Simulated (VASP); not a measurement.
# SmC (Fm-3m) in VASP: single point with PBE+U

Aim: the single point of SmC with PBE+U.

All numbers are computed with VASP 6.6.1; they aren't measurements. Logs are shortened: lines on timing, memory, paths and dates and some standing lists are left out, and cuts for length are marked.

## Step 1: The cell of the first run

It takes space group Fm-3m (No. 225, cubic). The conventional cell has a = 5.116 Å, b = 5.116 Å, c = 5.116 Å, α = 90.00°, β = 90.00°, γ = 90.00°. Sm (site symmetry m-3m) has 6 C at 2.56 Å within 3.4 Å. C (site symmetry m-3m) has 6 Sm at 2.56 Å within 3.4 Å.

## Step 2: Single point, PBE+U, collinear spin, ferromagnetic start

INCAR reads:

```
PREC = Accurate ; ENCUT = 800
EDIFF = 1E-6 ; ISMEAR = 0
SIGMA = 0.05 ; LREAL = False
LASPH = True ; NELM = 300
ALGO = All ; ISIF = 2
LWAVE = False ; LCHARG = False
ISPIN = 2 ; MAGMOM = 5 0
LORBIT = 11 ; LMAXMIX = 6
LDAU = True ; LDAUTYPE = 2
LDAUL = 3 -1 ; LDAUU = 6 0
LDAUJ = 0 0 ; LDAUPRINT = 1
GGA = PE ; NBANDS = 21
GGA_COMPAT = False ; ISEARCH = 1
KPAR = 4
```

KPOINTS reads:

```
Automatic mesh
0
Gamma
  5 5 5
```

POSCAR reads:

```
SmC
1.0
    0.0000000000      2.5580000000      2.5580000000
    2.5580000000      0.0000000000      2.5580000000
    2.5580000000      2.5580000000      0.0000000000
Sm C
1 1
Direct
    0.5000000000      0.5000000000      0.5000000000
    0.0000000000      0.0000000000      0.0000000000
```

Potentials or basis: VASP PAW PBE potentials, release 64 (Sm, C).

Started as:

```sh
$ cat potpaw_PBE.64/Sm/POTCAR potpaw_PBE.64/C/POTCAR > POTCAR
$ mpirun -np 4 vasp_std > vasp.out
```

OUTCAR:

```text
PREC = Accurate
   ENCUT = 800
   EDIFF = 1E-6
   ISMEAR = 0
   LREAL = False
   LASPH = True
   NELM = 300
   ISIF = 2
   ISPIN = 2
   LORBIT = 11
   GGA = PE

 ion  position               nearest neighbor table
   1  0.500  0.500  0.500-   2 2.56   2 2.56   2 2.56   2 2.56   2 2.56   2 2.56
   2  0.000  0.000  0.000-   1 2.56   1 2.56   1 2.56   1 2.56   1 2.56   1 2.56

  LATTYP: Found a face centered cubic cell.
 ALAT       =     5.1160000000

  Lattice vectors:

 A1 = (   0.0000000000,   2.5580000000,   2.5580000000)
 A2 = (   2.5580000000,   0.0000000000,   2.5580000000)
 A3 = (   2.5580000000,   2.5580000000,   0.0000000000)

Analysis of symmetry for initial positions (statically):
=====================================================================
 Subroutine PRICEL returns:
 Original cell was already a primitive cell.

 Routine SETGRP: Setting up the symmetry group for a
 face centered cubic supercell.

 Subroutine GETGRP returns: Found 48 space group operations
 (whereof 48 operations were pure point group operations)
 out of a pool of 48 trial point group operations.

The static configuration has the point symmetry O_h .

Analysis of symmetry for dynamics (positions and initial velocities):
=====================================================================
 Subroutine PRICEL returns:
 Original cell was already a primitive cell.

 Routine SETGRP: Setting up the symmetry group for a
 face centered cubic supercell.

 Subroutine GETGRP returns: Found 48 space group operations
 (whereof 48 operations were pure point group operations)
 out of a pool of 48 trial point group operations.

The dynamic configuration has the point symmetry O_h .

Analysis of structural, dynamic, and magnetic symmetry:
=====================================================================
 Subroutine PRICEL returns:
 Original cell was already a primitive cell.

 Routine SETGRP: Setting up the symmetry group for a
 face centered cubic supercell.

 Subroutine GETGRP returns: Found 48 space group operations
 (whereof 48 operations were pure point group operations)
[... 166 lines left out ...]
  o =  0.8279  v = -0.7906  0.0000 -0.6124 -0.0000  0.0000  0.0000  0.0000  0.0000  0.0000  0.0000  0.0000  0.0000  0.0000  0.0000      0.0000  0.0000  0.0000  0.0000  0.0000  0.0000  0.0000  0.0000  0.0000  0.0000  0.0000  0.0000  0.0000  0.0000
  o =  0.9701  v =  0.0000  0.0000 -0.0000  0.0000  0.0737 -0.9956  0.0571  0.0000  0.0000  0.0000  0.0000  0.0000  0.0000  0.0000      0.0000  0.0000  0.0000  0.0000  0.0000  0.0000  0.0000  0.0000  0.0000  0.0000  0.0000  0.0000  0.0000  0.0000
  o =  0.9701  v =  0.0000 -0.0000  0.0000 -0.0000  0.7871  0.0932  0.6097  0.0000  0.0000  0.0000  0.0000  0.0000  0.0000  0.0000      0.0000  0.0000  0.0000  0.0000  0.0000  0.0000  0.0000  0.0000  0.0000  0.0000  0.0000  0.0000  0.0000  0.0000
  o =  0.9701  v =  0.6124  0.0000 -0.7906 -0.0000  0.0000  0.0000  0.0000  0.0000  0.0000  0.0000  0.0000  0.0000  0.0000  0.0000      0.0000  0.0000  0.0000  0.0000  0.0000  0.0000  0.0000  0.0000  0.0000  0.0000  0.0000  0.0000  0.0000  0.0000

 number of electron      20.0000000 magnetization       4.7793723

 Free energy of the ion-electron system (eV)
  ---------------------------------------------------
  ext. energy  EPLUGINS =         0.00000000
  ---------------------------------------------------
  free energy    TOTEN  =       -15.40486652 eV

  energy without entropy =      -15.40254069  energy(sigma->0) =      -15.40370361

 E-fermi :   3.4412     XC(G=0): -11.2201

 val. band max:        3.3991639572   @ k =  -0.2000   0.2000   0.0000
 cond. band min:       3.4736082962   @ k =  -0.4000   0.4000   0.0000
 fundamental gap:      0.0744443390
 Fermi energy:         3.4411887515

 spin component 1

 k-point     1 :       0.0000    0.0000    0.0000
  band No.  band energies     occupation
      1     -34.7894      1.00000
      2     -13.9349      1.00000
      3     -13.9349      1.00000
      4     -13.9349      1.00000
      5      -5.6780      1.00000
      6       1.8722      1.00000
[... 229 lines left out ...]
     20      13.8237      0.00000
     21      16.1254      0.00000
 Fermi energy:         3.4411887515

 spin component 2

 k-point     1 :       0.0000    0.0000    0.0000
  band No.  band energies     occupation
      1     -32.4155      1.00000
      2     -12.1998      1.00000
      3     -12.1998      1.00000
      4     -12.1998      1.00000
      5      -6.1280      1.00000
      6       4.3061      0.00000
[... 229 lines left out ...]
     20      14.8919      0.00000
     21      16.7052      0.00000

------------------------ aborting loop because EDIFF is reached ----------------------------------------

  FORCE on cell =-STRESS in cart. coord.  units (eV):
  Direction    XX          YY          ZZ          XY          YZ          ZX
  --------------------------------------------------------------------------------------
  -------------------------------------------------------------------------------------
  Total        2.3671810      2.3671810      2.3671810      0.0000000     -0.0000000      0.0000000
  in kB      113.2949193    113.2949193    113.2949193      0.0000000     -0.0000000      0.0000000
  external PRESSURE =     113.2949193 kB  Pullay stress =       0.0000000 kB

 VOLUME and BASIS-vectors are now :
 -----------------------------------------------------------------------------
  energy-cutoff  :      800.00
  volume of cell :       33.48
      direct lattice vectors                 reciprocal lattice vectors
     0.000000000  2.558000000  2.558000000    -0.195465207  0.195465207  0.195465207
     2.558000000  0.000000000  2.558000000     0.195465207 -0.195465207  0.195465207
     2.558000000  2.558000000  0.000000000     0.195465207  0.195465207 -0.195465207

 POSITION                                       TOTAL-FORCE (eV/Angst)
 -----------------------------------------------------------------------------------
      2.55800      2.55800      2.55800        -0.000000      0.000000      0.000000
      0.00000      0.00000      0.00000         0.000000     -0.000000     -0.000000
 -----------------------------------------------------------------------------------
    total drift:                                0.000000      0.000000      0.000000

  FREE ENERGIE OF THE ION-ELECTRON SYSTEM (eV)
  ---------------------------------------------------
  free  energy   TOTEN  =       -15.4048665227 eV

  energy  without entropy=      -15.4025455839  energy(sigma->0) =      -15.40370605

 total charge

# of ion       s       p       d       f       tot
--------------------------------------------------
    1        2.055   5.681   0.576   5.415  13.728
    2        0.929   1.338   0.000   0.000   2.267
--------------------------------------------------
tot          2.985   7.019   0.576   5.415  15.994

 magnetization (x)

# of ion       s       p       d       f       tot
--------------------------------------------------
    1       -0.017  -0.120  -0.013   5.359   5.210
    2       -0.026  -0.282   0.000   0.000  -0.308
--------------------------------------------------
tot         -0.042  -0.402  -0.013   5.359   4.902
```

OSZICAR:

```text
N       E                     dE             d eps       ncg     rms           ort
DAV:   1     0.140823832021E+03    0.14082E+03   -0.11316E+04   210   0.680E+03
DAV:   2     0.789867716889E+01   -0.13293E+03   -0.11249E+03   210   0.392E+02
DAV:   3    -0.127804889394E+02   -0.20679E+02   -0.19928E+02   210   0.124E+02
DAV:   4    -0.146969848765E+02   -0.19165E+01   -0.18861E+01   210   0.329E+01
[... 13 lines left out ...]
CGA:  83    -0.154048624850E+02   -0.21953E-05   -0.22047E-05   210   0.334E-05   0.170E-06
CGA:  84    -0.154048636666E+02   -0.11816E-05   -0.11894E-05   210   0.622E-05  -0.204E-06
CGA:  85    -0.154048645098E+02   -0.84324E-06   -0.86509E-06   210   0.188E-05   0.160E-06
CGA:  86    -0.154048658615E+02   -0.13517E-05   -0.13483E-05   210   0.164E-05  -0.516E-08
CGA:  87    -0.154048665227E+02   -0.66113E-06   -0.66880E-06   210   0.487E-05  -0.116E-06
   1 F= -.15404867E+02 E0= -.15403706E+02  d E =-.232094E-02  mag=     4.7794
```

stdout:

```text
POSCAR found type information on POSCAR SmC
 POSCAR found :  2 types and       2 ions
 scaLAPACK will be used
 LDA part: xc-table for (Slater+PW92), standard interpolation
[... 98 lines left out ...]
 gam= 0.000 trial= 0.583  step=  0.3232 mean=  0.5831
 gam= 1.079 g(H,U,f)=  0.308E-03 0.294E-03 0.106E-03 ort(H,U,f) = 0.212E-03-0.132E-03-0.793E-04
 gam= 1.079 trial= 0.557  step=  0.4388 mean=  0.5571
 gam= 0.343 g(H,U,f)=  0.226E-03 0.117E-04 0.454E-05 ort(H,U,f) =-0.112E-04 0.145E-04-0.395E-05
 gam= 0.343 trial= 0.545  step=  1.4811 mean=  0.5453
 gam= 1.102 g(H,U,f)=  0.258E-03 0.749E-05 0.159E-05 ort(H,U,f) = 0.126E-04-0.982E-05-0.184E-05
 gam= 1.102 trial= 0.639  step=  1.3212 mean=  0.6389
 gam= 1.600 g(H,U,f)=  0.240E-03 0.142E-03 0.452E-04 ort(H,U,f) = 0.429E-04-0.4
```

It took 3.5 min on 4 MPI ranks of AMD EPYC 7R43 (Zen 3), shared host; peak memory 0.24 GiB.

What came out:

```yaml
Free_energy: -15.4049 eV
Pressure: 11.3 GPa
Net_moment: 4.78 μB per cell
Site_moments: Sm +5.21; C -0.31 μB
Valence_electrons_inside_the_program's_atomic_spheres: Sm 13.73; C 2.27
```

Eigenvalues of the final occupation matrices:
```csv
site,spin,trace,eigenvalues
site 1 f,1,5.39,0.00 0.83 0.83 0.83 0.97 0.97 0.97
site 1 f,2,0.03,0.00 0.00 0.00 0.00 0.01 0.01 0.01
```

Caveat: the k points lie up to 0.43 Å⁻¹ apart; the magnetic or orbital state may not be the lowest; spin-orbit coupling is left out, which moves the levels of the heavy elements. The state reached can hang on the start; a lower one may exist.
